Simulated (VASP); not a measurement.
# YSb2 (C222) in VASP: settings compared

The runs below take YSb2 through single point, with HSE06, PBE-based screened hybrid with 10 % exact exchange, PBE-based screened hybrid with 15 % exact exchange.

All numbers are computed with VASP 6.6.1; they aren't measurements. Logs are shortened: lines on timing, memory, paths and dates and some standing lists are left out, and cuts for length are marked.

## 1. The cell of the first run

Symmetry: C222, No. 21, orthorhombic system. The conventional cell has a = 3.603 Å, b = 6.370 Å, c = 7.516 Å, α = 90.00°, β = 90.00°, γ = 90.00°. Sb (site symmetry 2) has 4 Y at 3.06 to 3.98 Å and 10 Sb at 3.17 to 4.12 Å within 4.2 Å. Y (site symmetry 222) has 8 Sb at 3.06 to 3.98 Å and 6 Y at 3.60 to 3.66 Å within 4.0 Å.

## 2. Single point, HSE06

The input, POSCAR:

```
YSb2
1.0
    1.8012540000     -3.1850150000      0.0000000000
    1.8012540000      3.1850150000      0.0000000000
    0.0000000000      0.0000000000      7.5164550000
Sb Y
2 1
Direct
    0.0000000000      0.5000000000      0.3262350000
    0.5000000000      0.0000000000      0.6737650000
    0.0000000000      0.0000000000      0.0000000000
```

The input, INCAR.step1:

```
PREC = Accurate
ENCUT = 400
EDIFF = 1E-5
ISMEAR = 0
SIGMA = 0.05
LREAL = False
LASPH = True
NELM = 120
ALGO = Normal
ISIF = 2
LWAVE = True
NBANDS = 18
GGA = PE
GGA_COMPAT = False
```

The input, INCAR.step2:

```
PREC = Accurate
ENCUT = 400
EDIFF = 1E-6
ISMEAR = 0
SIGMA = 0.05
LREAL = False
LASPH = True
NELM = 120
ALGO = Normal
ISIF = 2
LWAVE = False
LCHARG = True
GGA = PE
LHFCALC = True
HFSCREEN = 0.2079
PRECFOCK = Normal
LELF = True
LVHAR = True
NBANDS = 18
ISTART = 1
GGA_COMPAT = False
```

The input, KPOINTS:

```
regular mesh
0
Gamma
  5 5 2
```

Potentials or basis: VASP PAW PBE potentials, release 64 (Sb, Y_sv).

Started as:

```sh
> cat potpaw_PBE.64/Sb/POTCAR potpaw_PBE.64/Y_sv/POTCAR > POTCAR
> cp INCAR.step1 INCAR
> mpirun -np 1 vasp_std > vasp.out
> cp INCAR.step2 INCAR
> mpirun -np 1 vasp_std > vasp.out
```

OUTCAR:

```text
PREC = Accurate
   ENCUT = 400
   EDIFF = 1E-6
   ISMEAR = 0
   LREAL = False
   LASPH = True
   NELM = 120
   ISIF = 2
   GGA = PE
   LHFCALC = True
   HFSCREEN = 0.2079
   PRECFOCK = Normal
   ISTART = 1

 ion  position               nearest neighbor table
   1  0.000  0.500  0.326-   3 3.06   3 3.06   2 3.17   2 3.17   3 3.98   3 3.98
   2  0.500  0.000  0.674-   3 3.06   3 3.06   1 3.17   1 3.17   3 3.98   3 3.98
   3  0.000  0.000  0.000-   1 3.06   2 3.06   1 3.06   2 3.06   1 3.98   2 3.98   1 3.98   2 3.98

  LATTYP: Found a base centered orthorhombic cell.
 ALAT       =     3.6025080000
 B/A-ratio  =     1.7682209172
 C/A-ratio  =     2.0864506061

  Lattice vectors:

 A1 = (   1.8012540000,  -3.1850150000,   0.0000000000)
 A2 = (   1.8012540000,   3.1850150000,   0.0000000000)
 A3 = (   0.0000000000,   0.0000000000,   7.5164550000)

Analysis of symmetry for initial positions (statically):
=====================================================================
 Subroutine PRICEL returns:
 Original cell was already a primitive cell.

 Routine SETGRP: Setting up the symmetry group for a
 base centered orthorhombic supercell.

 Subroutine GETGRP returns: Found  4 space group operations
 (whereof  4 operations were pure point group operations)
 out of a pool of  8 trial point group operations.

The static configuration has the point symmetry D_2 .

Analysis of symmetry for dynamics (positions and initial velocities):
=====================================================================
 Subroutine PRICEL returns:
 Original cell was already a primitive cell.

 Routine SETGRP: Setting up the symmetry group for a
 base centered orthorhombic supercell.

 Subroutine GETGRP returns: Found  4 space group operations
 (whereof  4 operations were pure point group operations)
 out of a pool of  8 trial point group operations.

The dynamic configuration has the point symmetry D_2 .

 Subroutine INISYM returns: Found  4 space group operations
 (whereof  4 operations are pure point group operations),
 and found     1 'primitive' translations

----------------------------------------------------------------------------------------

                                     Primitive cell

  volume of cell :      86.2441

  direct lattice vectors                    reciprocal lattice vectors
     1.801254000 -3.185015000  0.000000000     0.277584394 -0.156985132  0.000000000
     1.801254000  3.185015000  0.000000000     0.277584394  0.156985132  0.000000000
     0.000000000  0.000000000  7.516455000     0.000000000  0.000000000  0.133041440

  length of vectors
     3.659075911  3.659075911  7.516455000     0.318900341  0.318900341  0.133041440

  position of ions in fractional coordinates (direct lattice)
     0.000000000  0.500000000  0.326235000
     0.500000000  0.000000000  0.673765000
     0.000000000  0.000000000  0.000000000

  ion indices of the primitive-cell ions
   primitive index   ion index
                 1           1
                 2           2
                 3           3

----------------------------------------------------------------------------------------

 KPOINTS: regular mesh

Automatic generation of k-mesh.
 Grid dimensions read from file:
 generate k-points for:    5    5    2

 Generating k-lattice:

  Cartesian coordinates                     Fractional coordinates (reciprocal lattice)
     0.055516879 -0.031397026  0.000000000     0.200000000  0.000000000  0.000000000
     0.055516879  0.031397026  0.000000000     0.000000000  0.200000000  0.000000000
     0.000000000  0.000000000  0.066520720     0.000000000  0.000000000  0.500000000

  Length of vectors
     0.063780068  0.063780068  0.066520720

  Shift w.r.t. Gamma in fractional coordinates (k-lattice)
     0.000000000  0.000000000  0.000000000

 Subroutine IBZKPT returns following result:
 ===========================================

 Found     18 irreducible k-points:

 Following reciprocal coordinates:
            Coordinates               Weight
  0.000000  0.000000  0.000000      1.000000
  0.200000  0.000000  0.000000      4.000000
  0.400000  0.000000  0.000000      4.000000
  0.200000  0.200000  0.000000      2.000000
  0.400000  0.200000  0.000000      4.000000
 -0.400000  0.200000  0.000000      4.000000
[... 10 lines left out ...]
  0.400000  0.400000  0.500000      2.000000
 -0.400000  0.400000  0.500000      2.000000
   k-points           NKPTS =     18   k-points in BZ     NKDIM =     50   number of bands    NBANDS=     18
   number of dos      NEDOS =    301   number of ions     NIONS =      3
   total plane-waves  NPLWV =  28800
   dimension x,y,z NGX =    24 NGY =   24 NGZ =   50
   dimension x,y,z NGXF=    48 NGYF=   48 NGZF=  100
   ions per type =               2   1
   NGX,Y,Z   is equivalent  to a cutoff of  10.90, 10.90, 11.06 a.u.
   NGXF,Y,Z  is equivalent  to a cutoff of  21.81, 21.81, 22.12 a.u.
 SYSTEM =  unknown system
   PREC   = accura    normal or accurate (medium, high low for compatibility)
   ISTART =      1    job   : 0-new  1-cont  2-samecut
   ICHARG =      0    charge: 1-file 2-atom 10-const
   ISPIN  =      1    spin polarized calculation?
   LNONCOLLINEAR =      F non collinear calculations
   LSORBIT =      F    spin-orbit coupling
   LASPH  =      T    aspherical Exc in radial PAW
   ENCUT  =  400.0 eV  29.40 Ry    5.42 a.u.   5.97  5.97 12.26*2*pi/ulx,y,z
   NELM   =    120;   NELMIN=  2; NELMDL=  0     # of ELM steps
   EDIFF  = 0.1E-05   stopping-criterion for ELM
   LREAL  =      F    real-space projection
   EDIFFG = 0.1E-04   stopping-criterion for IOM
   NSW    =      0    number of steps for IOM
   IBRION =     -1    ionic relax: 0-MD 1-quasi-New 2-CG
   NFREE  =      0    steps in history (QN), initial steepest desc. (CG)
   ISIF   =      2    stress and relaxation
   ISYM   =      3    0-nonsym 1-usesym 2-fastsym
   POTIM  = 0.5000    time-step for ionic-motion
   TEBEG  =    0.0;   TEEND  =   0.0 temperature during run
   PSTRESS=    0.0 pullay stress
   NELECT =      21.0000    total number of electrons
   NUPDOWN=      -1.0000    fix difference up-down
   EMIN   =  10.00;   EMAX   =-10.00  energy-range for DOS
   EFERMI =   0.00;   METHOD = LEGACY
   ISMEAR =     0;   SIGMA  =   0.05  broadening in eV -4-tet -1-fermi 0-gaus
   EFERMI_NEDOS =   21; number of points for ismear=-14 and -15
   IALGO  =     38    algorithm
   IMIX   =      1    mixing-type and parameters
     AMIX     =   0.40;   BMIX     =  1.00
     AMIX_MAG =   1.60;   BMIX_MAG =  1.00
  volume/ion in A,a.u.               =      28.75       194.00
  Fermi-wavevector in a.u.,A,eV,Ry     =   1.022284  1.931836 14.218958  1.045064
  Thomas-Fermi vector in A             =   2.155955
   LORBIT       =      0    0 simple, 1 ext, 2 COOP (PROOUT), +10 PAW based schemes
   GGA     = PE    functional components
   LHFCALC =     T    Hartree Fock is set to
   PRECFOCK=normal    Normal, Fast or Accurate (Low or Medium for compatibility)
   ENCUT4O =  -1.0   cutoff for four orbital integrals eV
   NKREDX  =     1    reduce k-point grid by
   NKREDY  =     1    reduce k-point grid by
   NKREDZ  =     1    reduce k-point grid by
   AEXX    =    0.2500 exact exchange contribution
   HFSCREEN=    0.2079 screening length (either q_TF or 0.3 A-1)
   HFSCREENC=   0.2079 screening length for correlation (either q_TF or 0.3 A-1)
   ENCUTFOCK=  -1.0 apply spherical cutoff to Coloumb kernel
   IVDW    =     0    specifies the selected vdW correction
   LEPSILON=     F    determine dielectric tensor
   LRPA    =     F    only Hartree local field effects (RPA)
 non-spin polarized calculation
 Gauss-broadening in eV      SIGMA  =   0.05
  energy-cutoff  :      400.00
  volume of cell :       86.24
 maximum number of plane-waves:      1592
  NGX = 18; NGY = 18; NGZ = 40

 number of electron      21.0000000 magnetization

 Free energy of the ion-electron system (eV)
  ---------------------------------------------------
  ext. energy  EPLUGINS =         0.00000000
  ---------------------------------------------------
  free energy    TOTEN  =       -18.01802829 eV

  energy without entropy =      -18.01558649  energy(sigma->0) =      -18.01680739

 E-fermi :   6.1615     XC(G=0):  -8.2263

 val. band max:        6.0580908730   @ k =   0.4000   0.0000   0.0000
 cond. band min:       6.1935574347   @ k =   0.4000   0.2000   0.5000
 fundamental gap:      0.1354665617
 Fermi energy:         6.1615015931

 k-point     1 :       0.0000    0.0000    0.0000
  band No.  band energies     occupation
      1     -39.8425      2.00000
      2     -18.5948      2.00000
      3     -18.3217      2.00000
      4     -18.2969      2.00000
      5      -6.6863      2.00000
      6      -4.1642      2.00000
[... 10 lines left out ...]
     17      12.6453      0.00000
     18      12.8224      0.00000

 k-point     2 :       0.2000    0.0000    0.0000
  band No.  band energies     occupation
      1     -39.8279      2.00000
      2     -18.5632      2.00000
      3     -18.4603      2.00000
      4     -18.3502      2.00000
      5      -6.0535      2.00000
      6      -3.7183      2.00000
[... 10 lines left out ...]
     17      11.5390      0.00000
     18      13.0635      0.00000

 k-point     3 :       0.4000    0.0000    0.0000
  band No.  band energies     occupation
      1     -39.8041      2.00000
      2     -18.7028      2.00000
      3     -18.5112      2.00000
      4     -18.4063      2.00000
      5      -4.3262      2.00000
      6      -2.9653      2.00000
[... 10 lines left out ...]
     17      11.5553      0.00000
     18      11.8940      0.00000

 k-point     4 :       0.2000    0.2000    0.0000
  band No.  band energies     occupation
      1     -39.8083      2.00000
      2     -18.6224      2.00000
      3     -18.5231      2.00000
      4     -18.4336      2.00000
      5      -4.8026      2.00000
      6      -3.0484      2.00000
[... 249 lines left out ...]
      4     -18.3279      2.00000
      5      -5.9325      2.00000
      6      -4.1740      2.00000
[... 10 lines left out ...]
     17      10.7074      0.00000
     18      12.6141      0.00000

 k-point    17 :       0.4000    0.4000    0.5000
  band No.  band energies     occupation
      1     -39.7991      2.00000
      2     -18.6978      2.00000
      3     -18.4918      2.00000
      4     -18.4901      2.00000
      5      -4.0761      2.00000
      6      -2.2096      2.00000
[... 10 lines left out ...]
     17      12.1156      0.00000
     18      12.2107      0.00000

 k-point    18 :      -0.4000    0.4000    0.5000
  band No.  band energies     occupation
      1     -39.8071      2.00000
      2     -18.7115      2.00000
      3     -18.5053      2.00000
      4     -18.3776      2.00000
      5      -4.7672      2.00000
      6      -2.6989      2.00000
[... 10 lines left out ...]
     17      11.1623      0.00000
     18      12.0054      0.00000

------------------------ aborting loop because EDIFF is reached ----------------------------------------

  FORCE on cell =-STRESS in cart. coord.  units (eV):
  Direction    XX          YY          ZZ          XY          YZ          ZX
  --------------------------------------------------------------------------------------
  -------------------------------------------------------------------------------------
  Total       -0.5460787     -0.6083211     -2.5837698      0.0000000      0.0000000      0.0000000
  in kB      -10.1446321    -11.3009239    -47.9992991      0.0000000      0.0000000      0.0000000
  external PRESSURE =     -23.1482850 kB  Pullay stress =       0.0000000 kB

 VOLUME and BASIS-vectors are now :
 -----------------------------------------------------------------------------
  energy-cutoff  :      400.00
  volume of cell :       86.24
      direct lattice vectors                 reciprocal lattice vectors
     1.801254000 -3.185015000  0.000000000     0.277584394 -0.156985132  0.000000000
     1.801254000  3.185015000  0.000000000     0.277584394  0.156985132  0.000000000
     0.000000000  0.000000000  7.516455000     0.000000000  0.000000000  0.133041440

 POSITION                                       TOTAL-FORCE (eV/Angst)
 -----------------------------------------------------------------------------------
      0.90063      1.59251      2.45213         0.000000     -0.000000     -0.215411
      0.90063     -1.59251      5.06432        -0.000000      0.000000      0.215411
      0.00000      0.00000      0.00000         0.000000      0.000000      0.000000
 -----------------------------------------------------------------------------------
    total drift:                                0.000000      0.000000     -0.000000

  FREE ENERGIE OF THE ION-ELECTRON SYSTEM (eV)
  ---------------------------------------------------
  free  energy   TOTEN  =       -18.0180282887 eV

  energy  without entropy=      -18.0155864904  energy(sigma->0) =      -18.01680739
```

It took 25 min on 1 thread of AMD EPYC 7R43 (Zen 3), shared host; peak memory 0.26 GiB.

Results:

```yaml
Free_energy: -18.0180 eV
Pressure: -2.3 GPa
Largest_force: 0.215 eV/Å
Band_gap_on_the_k_mesh: zero (an odd number of electrons rules out a gap without spin polarisation)
```

Forces in eV/Å, atoms in the order of the input:
```
Sb   0.000  0.000 -0.215
Sb   0.000  0.000  0.215
Y    0.000  0.000  0.000
```

Levels at points of the mesh, in eV from the Fermi level:
| k point | band 6 | band 7 | band 8 | band 9 | band 10 | band 11 | band 12 | band 13 | band 14 | band 15 |
| --- | --- | --- | --- | --- | --- | --- | --- | --- | --- | --- |
| (0.00, 0.00, 0.00) | -10.33 | -5.84 | -0.48 | 1.09 | 2.04 | 2.17 | 2.25 | 2.35 | 2.61 | 4.32 |
| (0.00, 0.00, 0.50) | -10.95 | -4.00 | -3.00 | 1.46 | 1.92 | 2.35 | 2.39 | 2.67 | 2.69 | 4.33 |

Caveat: the k points lie up to 0.42 Å⁻¹ apart, too coarse for converged energies and pressures of a metal; the PAW data sets were made with another functional, which shifts forces and pressure a little; spin-orbit coupling is left out, which moves the levels of the heavy elements.

(Part 1 of 2 ends here.)
